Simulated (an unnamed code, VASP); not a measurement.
# NaH in VASP and in the unnamed code

File POSCAR:

```
NaH
1.0
   -0.2696660593      2.3970316378      2.5648238524
    2.3970316378     -0.2696660593      2.5648238524
    2.1273655785      2.1273655785      0.0000000000
Na H
1 1
Direct
    0.0000000000      0.0000000000      0.0000000000
    0.5000000000      0.5000000000      0.5000000000
```

INCAR.step1

```
ALGO = Normal ; EDIFF = 1E-4
ENCUT = 520 ; GGA = PE
ISMEAR = -1 ; LASPH = T
LCHARG = F ; LREAL = F
LWAVE = T ; NBANDS = 11
NELM = 100 ; PREC = Accurate
SIGMA = 0.2
```

INCAR.step2

```
ALGO = Normal ; EDIFF = 1E-7
ENCUT = 520 ; ISIF = 2
ISMEAR = -1 ; ISTART = 1
LASPH = T ; LCHARG = T
LELF = T ; LMIXTAU = T
LREAL = F ; LVHAR = T
LWAVE = F ; METAGGA = R2SCAN
NBANDS = 11 ; NELM = 100
PREC = Accurate ; SIGMA = 0.2
```

File KPOINTS:

```
k-points
0
Gamma
  8 8 8
```

Input for the unnamed code:

```yaml
crystal:
  lattice:
    - [-0.2696660593, 2.3970316378, 2.5648238524]
    - [2.3970316378, -0.2696660593, 2.5648238524]
    - [2.1273655785, 2.1273655785, 0.0]
  atoms:
    - { symbol: Na, position: [0.0, 0.0, 0.0] }
    - { symbol: H, position: [0.5, 0.5, 0.5] }
basis:
  ecutwfc: 520.0
kpoints:
  mp_grid: { grid: [8, 8, 8] }
hamiltonian:
  xc: r2scan
scf:
  occupations: { method: fermi_dirac, width: 0.2 }
output:
  forces: true
  stress: true
  eigenvalues: true
```

Change from the starting cell: engineering shear strain xy -0.2250, normal strain along z +0.0700.

Alike in both runs: task single point; functional r2SCAN; k mesh 8 × 8 × 8; occupations fermi-dirac, width 0.2 eV; no spin polarisation.

|  | VASP | unnamed code |
| --- | --- | --- |
| version | VASP 6.6.1 | unnamed code |
| potentials or method | VASP PAW PBE potentials, release 64 (Na_pv, H) | scalar-relativistic, plane waves, PAW |
| plane-wave cutoff (eV) | 520 | 520 |
| valence electrons in the cell | 8 | 10 |

|  | VASP | unnamed code | unnamed code less VASP |
| --- | --- | --- | --- |
| gap on the k mesh at the Fermi level (eV) | 3.36 | 3.34 | -0.018 |
| least direct gap on the mesh (eV) | 4.89 | 4.90 | +0.002 |
| pressure (GPa) | -1.3 | -1.1 | +0.22 |
| traceless stress, the component that is largest in VASP (GPa) | 6.02 | 6.00 | -0.022 |

VASP's potentials were made for PBE, not for r2SCAN. VASP's potentials hold 8 valence electrons a cell and the unnamed code's 10, so a difference there can come from the potentials and not from the codes.

Run times:

- unnamed code: 3.2 s of wall time on 1 thread of an Arm Neoverse V2, started by `dft run input.yaml --threads 1 --pin off --max-ram 2048MiB --backend cpu --events-out ev --progress --plain --runs-dir out`.

Each time is that of a single run on a shared host, so it is rough. A time includes anything else that the run computed. The unnamed code was a development build. These times show the scale of the cost.
